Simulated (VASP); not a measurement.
The system is BeCd2Se3.

```
Be Cd Se
1.0
     4.81931    0.00000    0.00000
     0.00000    4.81931    0.00000
     0.00000    0.00000    6.86305
Be Cd Se
1 2 3
Direct
  0.00000 0.00000 0.50000
  0.00000 0.50000 0.26791
  0.50000 0.00000 0.73209
  0.50000 0.50000 0.00000
  0.00000 0.00000 0.00000
  0.50000 0.50000 0.50000
```

The cell was generated, and may not be a known phase.

* Program: VASP 6.6.1
* Task: relaxation of cell and atoms
* Functional: PBE
* Potentials or basis: VASP PAW PBE potentials, release 64 (Be, Cd, Se)
* Cutoff: 600 eV
* k mesh: 4 × 4 × 4
* Occupations: gaussian, width 0.1 eV
* Spin: no spin polarisation

At the start: pressure -4.4 GPa; volume 26.57 Å³/atom.

Task: Where does the relaxation end?

Result: Over 22 steps the energy falls by 194.1 meV/atom and the volume is 23.91 Å³/atom (-10.0 %); space group P-4m2 (No. 115, to 0.1 Å) before and after.

The path:
| step | energy change (eV) | largest force (eV/Å) | pressure (GPa) | volume (Å³) |
| --- | --- | --- | --- | --- |
| 1 | 0.0000 | 0.4503 | -4.40 | 159.40 |
| 2 | -0.2671 | 0.3382 | -0.04 | 143.17 |
| 3 | -0.2674 | 0.3323 | 0.15 | 142.65 |
| 4 | -0.2782 | 0.2792 | 0.15 | 142.77 |
| 5 | -0.3005 | 0.1120 | 0.19 | 143.10 |
| 6 | -0.2972 | 0.2204 | 0.51 | 143.76 |
| 7 | -0.3069 | 0.0560 | 0.29 | 143.41 |
| 8 | -0.3145 | 0.0506 | -0.41 | 145.52 |
| 9 | -0.3147 | 0.0478 | -0.52 | 145.85 |
| 10 | -0.3232 | 0.0490 | -0.34 | 145.35 |
| 11 | -0.3672 | 0.0693 | 0.21 | 143.73 |
| 12 | -0.7578 | 0.0756 | 1.33 | 139.90 |
| 13 | -0.6110 | 0.4015 | 8.06 | 129.74 |
| 14 | -1.0209 | 0.1366 | 2.78 | 136.46 |
| 15 | -1.0474 | 0.1727 | 4.10 | 134.18 |
| 16 | -1.0525 | 0.1618 | 3.83 | 134.58 |
| 17 | -1.1207 | 0.0965 | 2.15 | 138.05 |
| 18 | -1.1570 | 0.0203 | -0.66 | 145.27 |
| 19 | -1.1598 | 0.0019 | -0.15 | 143.80 |
| 20 | -1.1598 | 0.0048 | -0.08 | 143.61 |
| 21 | -1.1621 | 0.0053 | -0.05 | 143.57 |
| 22 | -1.1644 | 0.0088 | 0.06 | 143.45 |

Final structure:
```yaml
crystal:
  lattice:
    - [5.19741, 0.00000, 0.00000]
    - [0.00000, 5.19741, 0.00000]
    - [0.00000, 0.00000, 5.31046]
  atoms:
    - { symbol: Be, position: [0.00000, 0.00000, 0.50000] }
    - { symbol: Cd, position: [0.00000, 0.50000, 0.23485] }
    - { symbol: Cd, position: [0.50000, 0.00000, 0.76515] }
    - { symbol: Se, position: [0.50000, 0.50000, 0.00000] }
    - { symbol: Se, position: [0.00000, 0.00000, 0.00000] }
    - { symbol: Se, position: [0.50000, 0.50000, 0.50000] }
```

Caveat: a cell axis changed by over 15 % at a fixed basis, so the end point is rough.

Run time: the PBE cell relaxation behind this (6 atoms in its input) took 11 min on one MPI rank of Intel Xeon 6975P-C (Granite Rapids). Command: `mpirun -np 1 vasp_std > vasp.out`. The host was shared with other jobs.
